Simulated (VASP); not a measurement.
# Se (P1) in VASP: single point with LDA

Aim: the single point of Se with LDA.

All numbers are computed with VASP 6.6.1; they aren't measurements. Logs are shortened: lines on timing, memory, paths and dates and some standing lists are left out, and cuts for length are marked.

## Step 1: The cell of the first run

The typed cell holds 3 atoms: a = 4.356 Å, b = 4.299 Å, c = 4.951 Å, α = 89.36°, β = 88.27°, γ = 118.70°.

## Step 2: Single point, LDA (equal xy, yz and zx shear strains of +3 %)

INCAR reads:

```
  ALGO = Normal
  EDIFF = 1E-6
  ENCUT = 520
  GGA = CA
  ISIF = 2
  ISMEAR = -1
  LASPH = T
  LCHARG = F
  LREAL = F
  LWAVE = F
  NBANDS = 16
  NELM = 80
  PREC = Accurate
  SIGMA = 0.03
```

KPOINTS reads:

```
k-points
0
Gamma
  8 8 6
```

POSCAR reads:

```
Se
1.0
    4.3551696776      0.0653275452      0.0653275452
   -2.1210095251      3.7390238060      0.0239115411
    0.0742417500      0.0742417500      4.9494500000
Se
3
Direct
    0.2170000000      0.0000000000      0.1666666667
    0.0000000000      0.2170000000      0.8333333333
    0.7830000000      0.7830000000      0.5000000000
```

Potentials or basis: VASP PAW LDA potentials, release 64 (Se).

Run with:

```sh
$ cat potpaw_LDA.64/Se/POTCAR > POTCAR
$ mpirun -np 1 vasp_std > vasp.out
```

OUTCAR:

```text
EDIFF = 1E-6
   ENCUT = 520
   GGA = CA
   ISIF = 2
   ISMEAR = -1
   LASPH = T
   LREAL = F
   NELM = 80
   PREC = Accurate

 ion  position               nearest neighbor table
   1  0.217  0.000  0.167-   3 2.29   2 2.32
   2  0.000  0.217  0.833-   1 2.32   3 2.36
   3  0.783  0.783  0.500-   1 2.29   2 2.36

  LATTYP: Found a triclinic cell.
 ALAT       =     4.4127683380
 B/A-ratio  =     2.0249125302
 C/A-ratio  =     0.9741696453
 COS(alpha) =     0.0067170462
 COS(beta)  =     0.5001712246
 COS(gamma) =     0.7244971000

  Lattice vectors:

 A1 = (   2.2341601525,   3.8043513512,   0.0892390863)
 A2 = (   6.5150880801,   3.7954371464,  -4.7948833685)
 A3 = (  -2.1210095251,   3.7390238060,   0.0239115411)

Analysis of symmetry for initial positions (statically):
=====================================================================
 Subroutine PRICEL returns:
 Original cell was already a primitive cell.

 Routine SETGRP: Setting up the symmetry group for a
 triclinic supercell.

 Subroutine GETGRP returns: Found  1 space group operations
 (whereof  1 operations were pure point group operations)
 out of a pool of  2 trial point group operations.

The static configuration has the point symmetry C_1 .

Analysis of symmetry for dynamics (positions and initial velocities):
=====================================================================
 Subroutine PRICEL returns:
 Original cell was already a primitive cell.

 Routine SETGRP: Setting up the symmetry group for a
 triclinic supercell.

 Subroutine GETGRP returns: Found  1 space group operations
 (whereof  1 operations were pure point group operations)
 out of a pool of  2 trial point group operations.

The dynamic configuration has the point symmetry C_1 .

 Subroutine INISYM returns: Found  1 space group operations
 (whereof  1 operations are pure point group operations),
 and found     1 'primitive' translations

----------------------------------------------------------------------------------------

                                     Primitive cell

  volume of cell :      81.2470

  direct lattice vectors                    reciprocal lattice vectors
     4.355169678  0.065327545  0.065327545     0.227754041  0.129230664 -0.005354771
    -2.121009525  3.739023806  0.023911541    -0.003919964  0.265250906 -0.003919964
     0.074241750  0.074241750  4.949450000    -0.002987176 -0.002987176  0.202132266

  length of vectors
     4.356149481  4.298784967  4.950563501     0.261918196  0.265308830  0.202176407

  position of ions in fractional coordinates (direct lattice)
     0.217000000  0.000000000  0.166666667
     0.000000000  0.217000000  0.833333333
     0.783000000  0.783000000  0.500000000

  ion indices of the primitive-cell ions
   primitive index   ion index
                 1           1
                 2           2
                 3           3

----------------------------------------------------------------------------------------

 KPOINTS: k-points

Automatic generation of k-mesh.
 Grid dimensions read from file:
 generate k-points for:    8    8    6

 Generating k-lattice:

  Cartesian coordinates                     Fractional coordinates (reciprocal lattice)
     0.028469255  0.016153833 -0.000669346     0.125000000  0.000000000  0.000000000
    -0.000489996  0.033156363 -0.000489996     0.000000000  0.125000000  0.000000000
    -0.000497863 -0.000497863  0.033688711     0.000000000 -0.000000000  0.166666667

  Length of vectors
     0.032739774  0.033163604  0.033696068

  Shift w.r.t. Gamma in fractional coordinates (k-lattice)
     0.000000000  0.000000000  0.000000000

 Subroutine IBZKPT returns following result:
 ===========================================

 Found    196 irreducible k-points:

 Following reciprocal coordinates:
            Coordinates               Weight
  0.000000  0.000000  0.000000      1.000000
  0.125000 -0.000000  0.000000      2.000000
  0.250000 -0.000000  0.000000      2.000000
  0.375000 -0.000000  0.000000      2.000000
  0.500000 -0.000000  0.000000      1.000000
  0.000000  0.125000  0.000000      2.000000
[... 16 lines left out ...]
  0.125000  0.375000  0.000000      2.000000
  0.250000  0.375000  0.000000      2.000000
 [... further k-points ...]
   k-points           NKPTS =    196   k-points in BZ     NKDIM =    196   number of bands    NBANDS=     16
   number of dos      NEDOS =    301   number of ions     NIONS =      3
   total plane-waves  NPLWV =  40960
   dimension x,y,z NGX =    32 NGY =   32 NGZ =   40
   dimension x,y,z NGXF=    64 NGYF=   64 NGZF=   80
   ions per type =               3
   NGX,Y,Z   is equivalent  to a cutoff of  12.21, 12.38, 13.43 a.u.
   NGXF,Y,Z  is equivalent  to a cutoff of  24.42, 24.75, 26.86 a.u.
 SYSTEM =  unknown system
   PREC   = accura    normal or accurate (medium, high low for compatibility)
   ISTART =      0    job   : 0-new  1-cont  2-samecut
   ICHARG =      2    charge: 1-file 2-atom 10-const
   ISPIN  =      1    spin polarized calculation?
   LNONCOLLINEAR =      F non collinear calculations
   LSORBIT =      F    spin-orbit coupling
   LASPH  =      T    aspherical Exc in radial PAW
   ENCUT  =  520.0 eV  38.22 Ry    6.18 a.u.   8.10  7.99  9.20*2*pi/ulx,y,z
   NELM   =     80;   NELMIN=  2; NELMDL= -5     # of ELM steps
   EDIFF  = 0.1E-05   stopping-criterion for ELM
   LREAL  =      F    real-space projection
   EDIFFG = 0.1E-04   stopping-criterion for IOM
   NSW    =      0    number of steps for IOM
   IBRION =     -1    ionic relax: 0-MD 1-quasi-New 2-CG
   NFREE  =      0    steps in history (QN), initial steepest desc. (CG)
   ISIF   =      2    stress and relaxation
   ISYM   =      2    0-nonsym 1-usesym 2-fastsym
   POTIM  = 0.5000    time-step for ionic-motion
   TEBEG  =    0.0;   TEEND  =   0.0 temperature during run
   PSTRESS=    0.0 pullay stress
   NELECT =      18.0000    total number of electrons
   NUPDOWN=      -1.0000    fix difference up-down
   EMIN   =  10.00;   EMAX   =-10.00  energy-range for DOS
   EFERMI =   0.00;   METHOD = LEGACY
   ISMEAR =    -1;   SIGMA  =   0.03  broadening in eV -4-tet -1-fermi 0-gaus
   EFERMI_NEDOS =   21; number of points for ismear=-14 and -15
   IALGO  =     38    algorithm
   IMIX   =      4    mixing-type and parameters
     AMIX     =   0.40;   BMIX     =  1.00
     AMIX_MAG =   1.60;   BMIX_MAG =  1.00
  volume/ion in A,a.u.               =      27.08       182.76
  Fermi-wavevector in a.u.,A,eV,Ry     =   0.990596  1.871955 13.351128  0.981280
  Thomas-Fermi vector in A             =   2.122277
   LORBIT       =      0    0 simple, 1 ext, 2 COOP (PROOUT), +10 PAW based schemes
   GGA     = CA    functional components
   LHFCALC =     F    Hartree Fock is set to
   AEXX    =    0.0000 exact exchange contribution
   IVDW    =     0    specifies the selected vdW correction
   LEPSILON=     F    determine dielectric tensor
   LRPA    =     F    only Hartree local field effects (RPA)
 non-spin polarized calculation
  energy-cutoff  :      520.00
  volume of cell :       81.25
 maximum number of plane-waves:      2206
   NGX = 17   NGY = 15   NGZ = 19

 number of electron      17.9999998 magnetization

 Free energy of the ion-electron system (eV)
  ---------------------------------------------------
  ext. energy  EPLUGINS =         0.00000000
  ---------------------------------------------------
  free energy    TOTEN  =       -12.24064981 eV

  energy without entropy =      -12.24064981  energy(sigma->0) =      -12.24064981

 E-fermi :   3.2550     XC(G=0):  -9.1821

 val. band max:        2.8130892582   @ k =   0.5000   0.0000   0.5000
 cond. band min:       3.7359762030   @ k =   0.3750   0.2500   0.5000
 fundamental gap:      0.9228869448
 Fermi energy:         3.2549515951

 k-point     1 :       0.0000    0.0000    0.0000
  band No.  band energies     occupation
      1     -13.4356      2.00000
      2      -9.1906      2.00000
      3      -9.0395      2.00000
      4      -1.3008      2.00000
      5      -1.2960      2.00000
      6      -1.0040      2.00000
[... 8 lines left out ...]
     15       8.9949      0.00000
     16      10.9105      0.00000

 k-point     2 :       0.1250   -0.0000    0.0000
  band No.  band energies     occupation
      1     -13.3811      2.00000
      2      -9.1992      2.00000
      3      -9.0744      2.00000
      4      -1.8301      2.00000
      5      -1.4319      2.00000
      6      -0.8347      2.00000
[... 8 lines left out ...]
     15       9.5852      0.00000
     16      10.7918      0.00000

 k-point     3 :       0.2500   -0.0000    0.0000
  band No.  band energies     occupation
      1     -13.2403      2.00000
      2      -9.2692      2.00000
      3      -9.1298      2.00000
      4      -2.3713      2.00000
      5      -1.7513      2.00000
      6      -0.8207      2.00000
[... 8 lines left out ...]
     15      10.5887      0.00000
     16      11.1868      0.00000

 k-point     4 :       0.3750   -0.0000    0.0000
  band No.  band energies     occupation
      1     -13.0835      2.00000
      2      -9.4168      2.00000
      3      -9.1390      2.00000
      4      -2.6605      2.00000
      5      -1.9789      2.00000
      6      -0.7956      2.00000
[... 8 lines left out ...]
     15      11.5360      0.00000
     16      12.0406      0.00000
[... 324 lines left out ...]
 k-point    22 :       0.0000    0.3750    0.0000
  band No.  band energies     occupation
      1     -13.0772      2.00000
      2      -9.5566      2.00000
      3      -8.9529      2.00000
      4      -2.5685      2.00000
      5      -2.0215      2.00000
      6      -0.8534      2.00000
[... 8 lines left out ...]
     15      11.3924      0.00000
     16      12.4693      0.00000

 k-point    23 :       0.1250    0.3750    0.0000
  band No.  band energies     occupation
      1     -13.0078      2.00000
      2      -9.5800      2.00000
      3      -9.0067      2.00000
      4      -2.5920      2.00000
      5      -2.2147      2.00000
      6      -0.6365      2.00000
[... 8 lines left out ...]
     15      11.7502      0.00000
     16      12.2382      0.00000

 k-point    24 :       0.2500    0.3750    0.0000
  band No.  band energies     occupation
      1     -12.9524      2.00000
      2      -9.5076      2.00000
      3      -9.1501      2.00000
      4      -2.5316      2.00000
      5      -2.3998      2.00000
      6      -0.3233      2.00000
[... 8 lines left out ...]
     15      10.8328      0.00000
     16      12.2847      0.00000

 [... further k-points ...]

------------------------ aborting loop because EDIFF is reached ----------------------------------------

  FORCE on cell =-STRESS in cart. coord.  units (eV):
  Direction    XX          YY          ZZ          XY          YZ          ZX
  --------------------------------------------------------------------------------------
  -------------------------------------------------------------------------------------
  Total        0.8191082      0.1477115      1.6685574      0.1702114     -0.7833744     -0.4974762
  in kB       16.1526751      2.9128464     32.9036687      3.3565394    -15.4480091     -9.8101468
  external PRESSURE =      17.3230634 kB  Pullay stress =       0.0000000 kB

 VOLUME and BASIS-vectors are now :
 -----------------------------------------------------------------------------
  energy-cutoff  :      520.00
  volume of cell :       81.25
      direct lattice vectors                 reciprocal lattice vectors
     4.355169678  0.065327545  0.065327545     0.227754041  0.129230664 -0.005354771
    -2.121009525  3.739023806  0.023911541    -0.003919964  0.265250906 -0.003919964
     0.074241750  0.074241750  4.949450000    -0.002987176 -0.002987176  0.202132266

 POSITION                                       TOTAL-FORCE (eV/Angst)
 -----------------------------------------------------------------------------------
      0.95745      0.02655      0.83908         1.158053      0.066507     -0.280754
     -0.39839      0.87324      4.12973        -0.520440      0.686593     -0.224188
      1.78647      3.01593      2.54460        -0.637613     -0.753100      0.504941
 -----------------------------------------------------------------------------------
    total drift:                                0.000002      0.000065      0.000017

  FREE ENERGIE OF THE ION-ELECTRON SYSTEM (eV)
  ---------------------------------------------------
  free  energy   TOTEN  =       -12.2406498086 eV

  energy  without entropy=      -12.2406498060  energy(sigma->0) =      -12.24064981
```

It took 2.1 min on 1 thread of Intel Xeon Platinum 8259CL at 2.50GHz (Skylake/Cascade Lake), shared host; peak memory 0.3 GiB.

Results:

| Item | Value |
| --- | --- |
| Free energy | -12.2406 eV |
| Pressure | 1.7 GPa |
| Largest force | 1.193 eV/Å |
| Band gap on the k mesh | 0.92 eV (least direct gap 1.06 eV) |

Forces in eV/Å, atoms in the order of the input:
```
Se   1.158  0.067 -0.281
Se  -0.520  0.687 -0.224
Se  -0.638 -0.753  0.505
```

Caveat: the cell differs from its parent crystal (equal xy, yz and zx shear strains of +3 %); forces of over 1 eV/Å act on the atoms, so gaps and moduli don't describe the material at rest.
